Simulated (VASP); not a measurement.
**Ti2Si13Sn: relaxation of cell and atoms with PBE**

Ti2Si13Sn:

```xyz
16
Lattice="6.7817 -0.0349 0.1121 -0.0349 6.4659 0.1319 0.1121 0.1319 6.4601" Properties=species:S:1:pos:R:3 pbc="T T T"
Si    5.5229    5.2252    1.3564
Si    0.4171    1.5266    0.7249
Si    1.3744    3.2859    5.3348
Si    4.8969    1.0980    1.1388
Si    2.1783    5.4262    3.3815
Si    2.6946    4.1687    0.5644
Si    3.2468    2.2415    2.3361
Si    6.0226    3.8682    4.6933
Si    4.3232    4.2524    3.1538
Si    1.1327    3.4610    2.3321
Si    2.7044    1.4139    4.4650
Si    2.4089    0.2760    1.1297
Si    4.2575    2.6978    5.7875
Ti    1.1116    5.8701    5.6025
Ti    4.2226    6.0787    5.8446
Sn    6.2040    0.3522    3.4299
```

```
Program                : VASP 6.6.1
Task                   : relaxation of cell and atoms
Functional             : PBE
Potentials or basis    : VASP PAW PBE potentials, release 64 (Si, Ti_sv, Sn_d)
Cutoff                 : 600 eV
k mesh                 : 2 × 2 × 2, shifted
Occupations            : gaussian, width 0.1 eV
Spin                   : no spin polarisation
Dipole correction      : no
Further INCAR settings : LREAL = Auto; ALGO = Normal; EDIFF = 1e-06; ISYM = 0; IBRION = 2; EDIFFG = -0.04; NSW = 90; ISIF = 3
```

The relaxed volume is 17.35 Å³/atom. The relaxed cell is a = 5.944 Å, b = 6.882 Å, c = 6.852 Å, α = 82.72°, β = 86.67°, γ = 89.45°, the space group after relaxing (to 0.1 Å) is P1 (No. 1) and the energy gained by relaxing is 113.9 meV/atom. The ionic steps are 65. The pressure after relaxing is 0.0 GPa, the largest force after relaxing is 0.023 eV/Å and the band gap on the k mesh is zero (bands 45 and 46 overlap by 0.09 eV).

Forces on the atoms (eV/Å):
```
Si   0.004 -0.001 -0.002
Si   0.008 -0.009  0.013
Si   0.005 -0.018 -0.004
Si   0.002  0.002 -0.007
Si  -0.008 -0.013  0.006
Si  -0.002  0.004 -0.007
Si   0.008  0.015 -0.007
Si  -0.012  0.000 -0.006
Si   0.008  0.010  0.006
Si  -0.007 -0.001  0.015
Si  -0.009  0.006  0.007
Si  -0.001 -0.013 -0.014
Si  -0.013  0.006  0.018
Ti   0.000 -0.011 -0.003
Ti   0.002  0.010 -0.012
Sn   0.014  0.012 -0.004
```

Step by step:
| step | energy change (eV) | largest force (eV/Å) | pressure (GPa) | volume (Å³) |
| --- | --- | --- | --- | --- |
| 1 | 0.0000 | 1.0896 | -0.25 | 283.06 |
| 3 | -0.5063 | 0.8007 | -0.42 | 280.23 |
| 5 | -0.7151 | 0.5848 | 0.69 | 275.06 |
| 7 | -0.8327 | 0.3900 | -0.82 | 278.40 |
| 9 | -0.9205 | 0.4274 | 1.17 | 272.45 |
| 11 | -1.0668 | 0.7015 | -0.37 | 276.14 |
| 13 | -1.2836 | 0.7644 | -0.49 | 275.78 |
| 15 | -1.4629 | 0.7475 | 1.27 | 270.50 |
| 17 | -1.5666 | 0.4328 | -0.72 | 275.65 |
| 19 | -1.6251 | 0.2161 | 0.79 | 271.48 |
| 21 | -1.6505 | 0.1662 | -0.41 | 274.74 |
| 23 | -1.6749 | 0.1617 | 0.30 | 272.80 |
| 25 | -1.6866 | 0.1075 | -0.36 | 274.58 |
| 27 | -1.6937 | 0.0963 | 0.21 | 273.07 |
| 29 | -1.6989 | 0.0850 | -0.17 | 274.34 |
| 31 | -1.7044 | 0.0946 | 0.13 | 273.77 |
| 33 | -1.7092 | 0.1214 | -0.23 | 275.14 |
| 35 | -1.7123 | 0.0917 | 0.08 | 274.45 |
| 37 | -1.7161 | 0.0712 | 0.02 | 275.00 |
| 39 | -1.7195 | 0.0835 | -0.15 | 275.89 |
| 41 | -1.7207 | 0.2763 | 0.35 | 275.97 |
| 43 | -1.7292 | 0.1533 | 0.07 | 276.17 |
| 45 | -1.7406 | 0.2557 | -0.26 | 277.95 |
| 47 | -1.7541 | 0.1371 | -0.04 | 277.15 |
| 49 | -1.7733 | 0.1147 | -0.11 | 277.48 |
| 51 | -1.7849 | 0.1531 | -0.25 | 277.97 |
| 53 | -1.7965 | 0.1249 | 0.12 | 276.97 |
| 55 | -1.8076 | 0.0857 | -0.03 | 277.33 |
| 57 | -1.8154 | 0.0942 | 0.01 | 277.30 |
| 59 | -1.8193 | 0.0665 | 0.03 | 277.31 |
| 61 | -1.8215 | 0.0458 | -0.07 | 277.68 |
| 63 | -1.8223 | 0.0446 | 0.07 | 277.35 |
| 65 | -1.8230 | 0.0234 | 0.00 | 277.57 |

Final structure:
```
Si Ti Sn
1.0
     5.94063    0.03267    0.19951
     0.01363    6.86894    0.42784
     0.16670    0.44342    6.83544
Si Ti Sn
13 2 1
Direct
  0.82813 0.80868 0.15166
  0.07896 0.28795 0.17108
  0.17499 0.45783 0.84801
  0.70823 0.15030 0.17055
  0.31264 0.79915 0.49934
  0.48739 0.61334 0.00669
  0.47139 0.36217 0.34882
  0.82860 0.65080 0.74479
  0.66995 0.63236 0.44294
  0.15220 0.60962 0.25268
  0.32890 0.20357 0.66990
  0.31512 0.99858 0.18298
  0.64770 0.33504 0.84668
  0.16071 0.83465 0.87262
  0.60793 0.96491 0.87362
  0.91474 0.10166 0.56199
```

Levels at points of the mesh, in eV from the Fermi level:
| k point | band 42 | band 43 | band 44 | band 45 | band 46 | band 47 | band 48 | band 49 |
| --- | --- | --- | --- | --- | --- | --- | --- | --- |
| (0.25, 0.25, 0.25) | -1.10 | -0.91 | -0.55 | -0.01 | 0.27 | 0.52 | 0.73 | 0.87 |

Run time: 54 min on 1 thread of Intel(R) Xeon(R) 6975P-C (Granite Rapids), on a shared host, peak memory 0.46 GiB.

Caveat: the k points lie up to 0.53 Å⁻¹ apart in the final cell; spin-orbit coupling is left out, which moves the levels of the heavy elements.
